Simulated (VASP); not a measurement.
MnGaC6N6: single point with PBE

Crystal: MnGaC6N6.

```
CELL_PARAMETERS angstrom
0.00000 5.22117 5.22117
5.22117 0.00000 5.22117
5.22117 5.22117 0.00000
ATOMIC_POSITIONS crystal
Mn 0.50000 0.50000 0.50000
Ga 0.00000 0.00000 0.00000
C 0.79607 0.20393 0.20393
C 0.20393 0.79607 0.20393
C 0.20393 0.20393 0.79607
C 0.20393 0.79607 0.79607
C 0.79607 0.20393 0.79607
C 0.79607 0.79607 0.20393
N 0.68450 0.31550 0.31550
N 0.31550 0.68450 0.31550
N 0.31550 0.31550 0.68450
N 0.31550 0.68450 0.68450
N 0.68450 0.31550 0.68450
N 0.68450 0.68450 0.31550
```

- Program: VASP 6.6.1
- Task: single point
- Functional: PBE
- Potentials or basis: VASP PAW PBE potentials, release 64 (Mn_pv, Ga_d, C, N)
- Cutoff: 520 eV
- k mesh: 4 × 4 × 4
- Occupations: gaussian, width 0.1 eV
- Spin: collinear spin, ferromagnetic start
- Starting moments: [4.0, 0.0, 0.0, 0.0, 0.0, 0.0, 0.0, 0.0, 0.0, 0.0, 0.0, 0.0, 0.0, 0.0] μB

```
Pressure                                              : 0.8 GPa
Largest force                                         : 0.403 eV/Å
Band gap on the k mesh                                : zero (filled and empty bands overlap)
Net moment                                            : 2.00 μB per cell
Site moments                                          : Mn +1.83; Ga -0.01; C +0.03; N -0.02 μB
Valence electrons inside the program's atomic spheres : Mn 11.82; Ga 11.61; C 2.58; N 3.91
```

Forces on the atoms (eV/Å):
```
Mn   0.000  0.000  0.000
Ga   0.000  0.000  0.000
C   -0.403  0.000  0.000
C    0.000 -0.403  0.000
C    0.000  0.000 -0.403
C    0.403  0.000  0.000
C    0.000  0.403  0.000
C    0.000  0.000  0.403
N    0.402  0.000  0.000
N    0.000  0.402  0.000
N    0.000  0.000  0.402
N   -0.402  0.000  0.000
N    0.000 -0.402  0.000
N    0.000  0.000 -0.402
```

Levels at points of the mesh, in eV from the Fermi level:
Spin up:
| k point | band 39 | band 40 | band 41 | band 42 | band 43 | band 44 |
| --- | --- | --- | --- | --- | --- | --- |
| (0.00, 0.00, 0.00) | -1.85 | -1.85 | -1.85 | 1.96 | 1.96 | 3.38 |
| (0.50, 0.00, 0.00) | -1.63 | -1.63 | -1.62 | 1.81 | 1.82 | 3.23 |
| (0.50, 0.50, 0.00) | -1.85 | -1.52 | -1.52 | 1.66 | 1.96 | 3.39 |
Spin down:
```tsv
k point	band 37	band 38	band 39	band 40	band 41	band 42
(0.00, 0.00, 0.00)	-2.54	-2.54	-0.19	-0.19	-0.19	2.77
(0.50, 0.00, 0.00)	-2.21	-2.21	0.08	0.09	0.09	2.65
(0.50, 0.50, 0.00)	-2.53	-2.51	-0.19	0.22	0.22	2.48
```

Run time: 14 min on 1 thread of Intel Xeon 8481C, with other jobs on the host, peak memory 0.68 GiB.

Caveat: a cell with one magnetic atom can't hold antiferromagnetic order, which such compounds often take. With open d or f shells a metallic result of PBE can be an artefact of self-interaction; +U or a hybrid may open a gap.
